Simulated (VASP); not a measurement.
# Ti14Sn (a cell with a defect) in VASP: notebook

Aim: see how the results for Ti14Sn (a cell with a defect) move with the level of theory and the settings. Levels: PBE, PBEsol. Tasks: single point.

All numbers are computed with VASP 6.6.1; they aren't measurements. Logs are shortened: lines on timing, memory, paths and dates and some standing lists are left out, and cuts for length are marked.

### 1 The cell of the first run

The cell holds a defect, 15 atoms: a = 5.879 Å, b = 5.879 Å, c = 9.297 Å, α = 90.00°, β = 90.00°, γ = 120.00°.

### 2 Single point, PBE

Input file INCAR:

```
ALGO = Normal
EDIFF = 1E-6
ENCUT = 400
GGA = PE
GGA_COMPAT = F
ISIF = 2
ISMEAR = 1
LASPH = T
LCHARG = F
LREAL = F
LWAVE = F
NBANDS = 104
NELM = 120
PREC = Accurate
SIGMA = 0.1
```

Input file KPOINTS:

```
k-points
0
Gamma
  4 4 2
```

Input file POSCAR:

```
Ti14Sn
1.0
    5.8787149800      0.0000000600      0.0000000000
   -2.9393575400      5.0911164800      0.0000000000
    0.0000000000      0.0000000000      9.2970418700
Ti Sn
14 1
Direct
    0.1666390682      0.3317910711      0.1196814014
    0.3398327085      0.1585671793      0.8680454614
    0.1624179636      0.8348705057      0.1174990944
    0.3261016794      0.6963327188      0.3599760060
    0.1819636664      0.7950116649      0.6246581527
    0.3393069884      0.6529978233      0.8691617305
    0.6628647862      0.3353641518      0.1178551216
    0.8031232876      0.1721903153      0.3602116724
    0.7034834149      0.3162461445      0.6249767487
    0.8454825572      0.1592092722      0.8694744106
    0.6610415332      0.8368419731      0.1181455365
    0.8145636924      0.6819598343      0.3667271857
    0.6859121070      0.8132589335      0.6270720388
    0.8457798908      0.6522064389      0.8737932036
    0.2116488566      0.2877704710      0.5654881492
```

Potentials or basis: VASP PAW PBE potentials, release 64 (Ti_sv, Sn_d).

Started as:

```sh
$ cat potpaw_PBE.64/Ti_sv/POTCAR potpaw_PBE.64/Sn_d/POTCAR > POTCAR
$ mpirun -np 1 vasp_std > vasp.out
```

OUTCAR:

```text
EDIFF = 1E-6
   ENCUT = 400
   GGA = PE
   ISIF = 2
   ISMEAR = 1
   LASPH = T
   LREAL = F
   NELM = 120
   PREC = Accurate

 ion  position               nearest neighbor table
   1  0.167  0.332  0.120-  10 2.84   6 2.85   8 2.91   7 2.91   4 2.91   3 2.91
   2  0.340  0.159  0.868-   3 2.85   7 2.85  10 2.91   6 2.91  15 3.10
   3  0.162  0.835  0.117-   4 2.73  14 2.78   2 2.85   1 2.91  12 2.92
   4  0.326  0.696  0.360-   3 2.73   5 2.76   8 2.80  11 2.83  15 2.87   1 2.91  12 2.92
   5  0.182  0.795  0.625-   6 2.74   4 2.76   9 2.81  15 2.87  14 2.88  13 2.91  15 3.12
   6  0.339  0.653  0.869-   5 2.74  11 2.84   1 2.85  13 2.86  14 2.90  10 2.90   2 2.91
   7  0.663  0.335  0.118-   8 2.73  14 2.79   2 2.85   1 2.91  12 2.91
   8  0.803  0.172  0.360-   7 2.73   9 2.76   4 2.80  11 2.83  15 2.87   1 2.91  12 2.92
   9  0.703  0.316  0.625-  10 2.74   8 2.76   5 2.81  15 2.87  14 2.88  13 2.91  15 3.12
  10  0.845  0.159  0.869-   9 2.74  11 2.84   1 2.84  13 2.86  14 2.90   6 2.90   2 2.91
  11  0.661  0.837  0.118-  12 2.79   4 2.83   8 2.83  10 2.84   6 2.84
  12  0.815  0.682  0.367-  13 2.76  11 2.79   7 2.91   4 2.92   8 2.92   3 2.92
  13  0.686  0.813  0.627-  12 2.76  14 2.82   6 2.86  10 2.86   9 2.91   5 2.91  15 3.01  15 3.01

  14  0.846  0.652  0.874-   3 2.78   7 2.79  13 2.82   9 2.88   5 2.88  10 2.90   6 2.90
  15  0.212  0.288  0.565-   9 2.87   5 2.87   8 2.87   4 2.87  13 3.01  13 3.01   2 3.10   5 3.12
                             9 3.12

  LATTYP: Found a hexagonal cell.
 ALAT       =     5.8787149800
 C/A-ratio  =     1.5814751866

  Lattice vectors:

 A1 = (   5.8787149800,   0.0000000600,   0.0000000000)
 A2 = (  -2.9393575400,   5.0911164800,   0.0000000000)
 A3 = (   0.0000000000,   0.0000000000,   9.2970418700)

Analysis of symmetry for initial positions (statically):
=====================================================================
 Subroutine PRICEL returns:
 Original cell was already a primitive cell.

 Routine SETGRP: Setting up the symmetry group for a
 hexagonal supercell.

 Subroutine GETGRP returns: Found  1 space group operations
 (whereof  1 operations were pure point group operations)
 out of a pool of 24 trial point group operations.

The static configuration has the point symmetry C_1 .

Analysis of symmetry for dynamics (positions and initial velocities):
=====================================================================
 Subroutine PRICEL returns:
 Original cell was already a primitive cell.

 Routine SETGRP: Setting up the symmetry group for a
 hexagonal supercell.

 Subroutine GETGRP returns: Found  1 space group operations
 (whereof  1 operations were pure point group operations)
 out of a pool of 24 trial point group operations.

The dynamic configuration has the point symmetry C_1 .

 Subroutine INISYM returns: Found  1 space group operations
 (whereof  1 operations are pure point group operations),
 and found     1 'primitive' translations

----------------------------------------------------------------------------------------

                                     Primitive cell

  volume of cell :     278.2532

  direct lattice vectors                    reciprocal lattice vectors
     5.878714980  0.000000060  0.000000000     0.170105201  0.098210286  0.000000000
    -2.939357540  5.091116480  0.000000000    -0.000000002  0.196420569  0.000000000
     0.000000000  0.000000000  9.297041870     0.000000000  0.000000000  0.107561095

  length of vectors
     5.878714980  5.878714975  9.297041870     0.196420569  0.196420569  0.107561095

  position of ions in fractional coordinates (direct lattice)
     0.166639068  0.331791071  0.119681401
     0.339832708  0.158567179  0.868045461
     0.162417964  0.834870506  0.117499094
     0.326101679  0.696332719  0.359976006
     0.181963666  0.795011665  0.624658153
     0.339306988  0.652997823  0.869161730
     0.662864786  0.335364152  0.117855122
     0.803123288  0.172190315  0.360211672
     0.703483415  0.316246144  0.624976749
     0.845482557  0.159209272  0.869474411
[... 35 lines left out ...]
     0.042526300  0.024552571  0.000000000     0.250000000  0.000000000  0.000000000
    -0.000000001  0.049105142  0.000000000     0.000000000  0.250000000  0.000000000
     0.000000000  0.000000000  0.053780547     0.000000000  0.000000000  0.500000000

  Length of vectors
     0.049105142  0.049105142  0.053780547

  Shift w.r.t. Gamma in fractional coordinates (k-lattice)
     0.000000000  0.000000000  0.000000000

 Subroutine IBZKPT returns following result:
 ===========================================

 Found     20 irreducible k-points:

 Following reciprocal coordinates:
            Coordinates               Weight
  0.000000  0.000000  0.000000      1.000000
  0.250000  0.000000  0.000000      2.000000
  0.000000  0.250000  0.000000      2.000000
 -0.250000  0.250000  0.000000      2.000000
  0.500000  0.000000  0.000000      1.000000
  0.000000  0.500000  0.000000      1.000000
[... 12 lines left out ...]
 -0.250000  0.500000  0.500000      2.000000
  0.500000  0.250000  0.500000      2.000000
   k-points           NKPTS =     20   k-points in BZ     NKDIM =     20   number of bands    NBANDS=    104
   number of dos      NEDOS =    301   number of ions     NIONS =     15
   total plane-waves  NPLWV = 102400
   dimension x,y,z NGX =    40 NGY =   40 NGZ =   64
   dimension x,y,z NGXF=    80 NGYF=   80 NGZF=  128
   ions per type =              14   1
   NGX,Y,Z   is equivalent  to a cutoff of  11.31, 11.31, 11.44 a.u.
   NGXF,Y,Z  is equivalent  to a cutoff of  22.62, 22.62, 22.89 a.u.
 SYSTEM =  unknown system
   PREC   = accura    normal or accurate (medium, high low for compatibility)
   ISTART =      0    job   : 0-new  1-cont  2-samecut
   ICHARG =      2    charge: 1-file 2-atom 10-const
   ISPIN  =      1    spin polarized calculation?
   LNONCOLLINEAR =      F non collinear calculations
   LSORBIT =      F    spin-orbit coupling
   LASPH  =      T    aspherical Exc in radial PAW
   ENCUT  =  400.0 eV  29.40 Ry    5.42 a.u.   9.59  9.59 15.16*2*pi/ulx,y,z
   NELM   =    120;   NELMIN=  2; NELMDL= -5     # of ELM steps
   EDIFF  = 0.1E-05   stopping-criterion for ELM
   LREAL  =      F    real-space projection
   EDIFFG = 0.1E-04   stopping-criterion for IOM
   NSW    =      0    number of steps for IOM
   IBRION =     -1    ionic relax: 0-MD 1-quasi-New 2-CG
   NFREE  =      0    steps in history (QN), initial steepest desc. (CG)
   ISIF   =      2    stress and relaxation
   ISYM   =      2    0-nonsym 1-usesym 2-fastsym
   POTIM  = 0.5000    time-step for ionic-motion
   TEBEG  =    0.0;   TEEND  =   0.0 temperature during run
   PSTRESS=    0.0 pullay stress
   NELECT =     182.0000    total number of electrons
   NUPDOWN=      -1.0000    fix difference up-down
   EMIN   =  10.00;   EMAX   =-10.00  energy-range for DOS
   EFERMI =   0.00;   METHOD = LEGACY
   ISMEAR =     1;   SIGMA  =   0.10  broadening in eV -4-tet -1-fermi 0-gaus
   EFERMI_NEDOS =   21; number of points for ismear=-14 and -15
   IALGO  =     38    algorithm
   IMIX   =      4    mixing-type and parameters
     AMIX     =   0.40;   BMIX     =  1.00
     AMIX_MAG =   1.60;   BMIX_MAG =  1.00
  volume/ion in A,a.u.               =      18.55       125.18
  Fermi-wavevector in a.u.,A,eV,Ry     =   1.421080  2.685452 27.476538  2.019469
  Thomas-Fermi vector in A             =   2.541928
   LORBIT       =      0    0 simple, 1 ext, 2 COOP (PROOUT), +10 PAW based schemes
   GGA     = PE    functional components
   LHFCALC =     F    Hartree Fock is set to
   AEXX    =    0.0000 exact exchange contribution
   IVDW    =     0    specifies the selected vdW correction
   LEPSILON=     F    determine dielectric tensor
   LRPA    =     F    only Hartree local field effects (RPA)
 non-spin polarized calculation
 Methfessel and Paxton  Order N= 1 SIGMA  =   0.10
  energy-cutoff  :      400.00
  volume of cell :      278.25
 maximum number of plane-waves:      5107
 NGX is ok and might be reduce to    40
   NGX = 19   NGY = 19   NGZ = 31

 number of electron     182.0000057 magnetization

 Free energy of the ion-electron system (eV)
  ---------------------------------------------------
  ext. energy  EPLUGINS =         0.00000000
  ---------------------------------------------------
  free energy    TOTEN  =      -111.98585087 eV

  energy without entropy =     -111.99315683  energy(sigma->0) =     -111.98828619

 E-fermi :   7.8614     XC(G=0): -11.2091

 val. band max:        7.8595908951   @ k =   0.2500   0.2500   0.5000
 cond. band min:       7.8823916401   @ k =   0.0000   0.2500   0.5000
 fundamental gap:      0.0228007449
 Fermi energy:         7.8614361409

 k-point     1 :       0.0000    0.0000    0.0000
  band No.  band energies     occupation
      1     -48.9319      2.00000
      2     -48.9112      2.00000
      3     -48.8805      2.00000
      4     -48.8170      2.00000
      5     -48.7785      2.00000
      6     -48.7654      2.00000
[... 2109 lines left out ...]
    102       8.6858     -0.00000
    103       8.7071     -0.00000
 [bands above 103 left out]

------------------------ aborting loop because EDIFF is reached ----------------------------------------

  FORCE on cell =-STRESS in cart. coord.  units (eV):
  Direction    XX          YY          ZZ          XY          YZ          ZX
  --------------------------------------------------------------------------------------
  -------------------------------------------------------------------------------------
  Total       -3.0537191     -4.8932805     -4.9228237     -1.5609483     -1.5234770      2.7425042
  in kB      -17.5832617    -28.1754244    -28.3455336     -8.9879135     -8.7721543     15.7912916
  external PRESSURE =     -24.7014065 kB  Pullay stress =       0.0000000 kB

 VOLUME and BASIS-vectors are now :
 -----------------------------------------------------------------------------
  energy-cutoff  :      400.00
  volume of cell :      278.25
      direct lattice vectors                 reciprocal lattice vectors
     5.878714980  0.000000060  0.000000000     0.170105201  0.098210286  0.000000000
    -2.939357540  5.091116480  0.000000000    -0.000000002  0.196420569  0.000000000
     0.000000000  0.000000000  9.297041870     0.000000000  0.000000000  0.107561095

 POSITION                                       TOTAL-FORCE (eV/Angst)
 -----------------------------------------------------------------------------------
      0.00437      1.68919      1.11268        -0.001462     -0.001059     -0.062823
      1.53169      0.80728      8.07025         0.040525     -0.025450      0.001244
     -1.49917      4.25042      1.09239         0.026504     -0.001833     -0.018181
     -0.12971      3.54511      3.34671         0.109129     -0.071438     -0.026800
     -1.26711      4.04750      5.80747        -0.064736      0.048933     -0.045177
      0.07530      3.32449      8.08063        -0.004559     -0.027812     -0.048687
      2.91104      1.70738      1.09570         0.021104     -0.027264     -0.022700
      4.21520      0.87664      3.34890         0.111788     -0.063104     -0.033188
      3.20602      1.61005      5.81044        -0.064509      0.032677     -0.053976
      4.50238      0.81055      8.08354         0.025577      0.017951     -0.047714
      1.42630      4.26046      1.09840         0.056295     -0.027594     -0.031242
      2.78406      3.47194      3.40948         0.078799     -0.044636     -0.007115
      1.64182      4.14040      5.82992        -0.077925      0.035652     -0.019860
      3.05503      3.32046      8.12369        -0.009011      0.007335     -0.011727
      0.39836      1.46507      5.25737        -0.247518      0.147644      0.427946
 -----------------------------------------------------------------------------------
    total drift:                                0.000675      0.000420     -0.001129

  FREE ENERGIE OF THE ION-ELECTRON SYSTEM (eV)
  ---------------------------------------------------
  free  energy   TOTEN  =      -111.9858508747 eV

  energy  without entropy=     -111.9931568290  energy(sigma->0) =     -111.98828619
```

Wall time 13 min (1 thread of Intel Xeon Platinum 8375C at 2.90GHz (Ice Lake), shared host); peak memory 0.47 GiB.

What came out:

```yaml
Free_energy: -111.9859 eV
Pressure: -2.5 GPa
Largest_force: 0.516 eV/Å
Band_gap_on_the_k_mesh: zero (bands 91 and 92 overlap by 0.35 eV)
```

Forces in eV/Å, atoms in the order of the input:
```
Ti  -0.001 -0.001 -0.063
Ti   0.041 -0.025  0.001
Ti   0.027 -0.002 -0.018
Ti   0.109 -0.071 -0.027
Ti  -0.065  0.049 -0.045
Ti  -0.005 -0.028 -0.049
Ti   0.021 -0.027 -0.023
Ti   0.112 -0.063 -0.033
Ti  -0.065  0.033 -0.054
Ti   0.026  0.018 -0.048
Ti   0.056 -0.028 -0.031
Ti   0.079 -0.045 -0.007
Ti  -0.078  0.036 -0.020
Ti  -0.009  0.007 -0.012
Sn  -0.248  0.148  0.428
```

Caveat: spin-orbit coupling is left out, which moves the levels of the heavy elements.

### 3 Single point, PBEsol

Input file INCAR:

```
ALGO = Normal
EDIFF = 1E-6
ENCUT = 400
GGA = PS
GGA_COMPAT = False
ISIF = 2
ISMEAR = 1
LASPH = True
LCHARG = False
LREAL = False
LWAVE = False
NBANDS = 104
NELM = 120
PREC = Accurate
SIGMA = 0.1
```

KPOINTS is that of step 2.

Input file POSCAR:

```
Ti14Sn
1.0
    5.8787149800      0.0000000600      0.0000000000
   -2.9393575400      5.0911164800      0.0000000000
    0.0000000000      0.0000000000      9.2970418700
Ti Sn
14 1
Direct
    0.1626129700      0.3333834300      0.1189968600
    0.3362130900      0.1568245900      0.8763298800
    0.1716538400      0.8269484800      0.1216971800
    0.3377694600      0.6691378000      0.3823155500
    0.1476651200      0.8186198400      0.6278447600
    0.3343089300      0.6586322400      0.8711288800
    0.6661102000      0.3244241100      0.1206170800
    0.8266597200      0.1638319700      0.3802557500
    0.6654452100      0.3537622800      0.6275045900
    0.8403959400      0.1693049600      0.8700227700
    0.6635587900      0.8379136200      0.1160586300
    0.8281927000      0.6663444900      0.3690742400
    0.6790408900      0.8340586600      0.6268254700
    0.8355831700      0.6637530600      0.8766136900
    0.3234393000      0.1680403000      0.3794524800
```

Potentials or basis: VASP PAW PBE potentials, release 64 (Ti_sv, Sn_d).

Started as:

```sh
$ cat potpaw_PBE.64/Ti_sv/POTCAR potpaw_PBE.64/Sn_d/POTCAR > POTCAR
$ mpirun -np 1 vasp_std > vasp.out
```

OUTCAR:

```text
EDIFF = 1E-6
   ENCUT = 400
   GGA = PS
   ISIF = 2
   ISMEAR = 1
   LASPH = True
   LREAL = False
   NELM = 120
   PREC = Accurate

 ion  position               nearest neighbor table
   1  0.163  0.333  0.119-  10 2.84   6 2.84   2 2.88   3 2.88   7 2.89  15 2.94
   2  0.336  0.157  0.876-   7 2.82   3 2.83   9 2.86   1 2.88   5 2.88
   3  0.172  0.827  0.122-   2 2.83  14 2.85  11 2.86   6 2.88   1 2.88  12 2.89   7 2.92  15 2.96
[... 2366 lines left out ...]
  energy-cutoff  :      400.00
  volume of cell :      278.25
      direct lattice vectors                 reciprocal lattice vectors
     5.878714980  0.000000060  0.000000000     0.170105201  0.098210286  0.000000000
    -2.939357540  5.091116480  0.000000000    -0.000000002  0.196420569  0.000000000
     0.000000000  0.000000000  9.297041870     0.000000000  0.000000000  0.107561095

 POSITION                                       TOTAL-FORCE (eV/Angst)
 -----------------------------------------------------------------------------------
     -0.02398      1.69729      1.10632        -0.003167     -0.000218     -0.018793
      1.51554      0.79841      8.14728         0.035711     -0.027888      0.049201
     -1.42159      4.21009      1.13142         0.028788      0.002106     -0.015410
      0.01882      3.40666      3.55440         0.022118      0.036437     -0.035475
     -1.53814      4.16769      5.83710        -0.055384     -0.009668      0.000746
      0.02935      3.35317      8.09892        -0.008595      0.051093      0.072594
      2.96227      1.65168      1.12138         0.020726     -0.026885     -0.019377
      4.37814      0.83409      3.53525        -0.022030     -0.032423     -0.029145
      2.87213      1.80105      5.83394        -0.002314      0.052805      0.012192
      4.44280      0.86195      8.08864        -0.045391     -0.014682      0.063333
      1.43795      4.26592      1.07900        -0.032342      0.011543     -0.024721
      2.91008      3.39244      3.43130        -0.016277      0.008414      0.032012
      1.54029      4.24629      5.82762         0.043875     -0.033854      0.002076
      2.96115      3.37924      8.14991         0.012273     -0.001333     -0.033958
      1.40748      0.85551      3.52779         0.022008     -0.015448     -0.055275
 -----------------------------------------------------------------------------------
    total drift:                               -0.000700      0.000126     -0.002708

  FREE ENERGIE OF THE ION-ELECTRON SYSTEM (eV)
  ---------------------------------------------------
  free  energy   TOTEN  =      -119.6577912139 eV

  energy  without entropy=     -119.6602362998  energy(sigma->0) =     -119.65860624
```

OSZICAR:

```text
N       E                     dE             d eps       ncg     rms          rms(c)
DAV:   1     0.249343657245E+04    0.24934E+04   -0.78540E+04  4192   0.193E+03
DAV:   2     0.264263670188E+03   -0.22292E+04   -0.22027E+04  4160   0.641E+02
DAV:   3    -0.709974484437E+02   -0.33526E+03   -0.32528E+03  6072   0.216E+02
[... 15 lines left out ...]
DAV:  19    -0.119657792551E+03   -0.20440E-04   -0.23144E-04  6728   0.948E-02    0.311E-02
DAV:  20    -0.119657790626E+03    0.19255E-05   -0.10333E-04  5512   0.731E-02    0.109E-02
DAV:  21    -0.119657792290E+03   -0.16645E-05   -0.32068E-05  5736   0.372E-02    0.109E-02
DAV:  22    -0.119657791112E+03    0.11778E-05   -0.14157E-05  4520   0.274E-02    0.467E-03
DAV:  23    -0.119657791214E+03   -0.10152E-06   -0.16921E-06  2856   0.986E-03
   1 F= -.11965779E+03 E0= -.11965861E+03  d E =0.244509E-02
```

Run time: 34 min. Hardware: 1 thread of Intel Xeon 8259CL, shared host; peak memory 0.47 GiB.

What came out:

* Free energy: -119.6578 eV
* Pressure: -6.0 GPa
* Largest force: 0.089 eV/Å
* Band gap on the k mesh: zero (bands 91 and 92 overlap by 0.60 eV)

Forces in eV/Å, atoms in the order of the input:
```
Ti  -0.003  0.000 -0.019
Ti   0.036 -0.028  0.049
Ti   0.029  0.002 -0.015
Ti   0.022  0.036 -0.035
Ti  -0.055 -0.010  0.001
Ti  -0.009  0.051  0.073
Ti   0.021 -0.027 -0.019
Ti  -0.022 -0.032 -0.029
Ti  -0.002  0.053  0.012
Ti  -0.045 -0.015  0.063
Ti  -0.032  0.012 -0.025
Ti  -0.016  0.008  0.032
Ti   0.044 -0.034  0.002
Ti   0.012 -0.001 -0.034
Sn   0.022 -0.015 -0.055
```

Caveat: the PAW data sets were made with another functional, which shifts forces and pressure a little; spin-orbit coupling is left out, which moves the levels of the heavy elements.

[end of part 1 of 2]
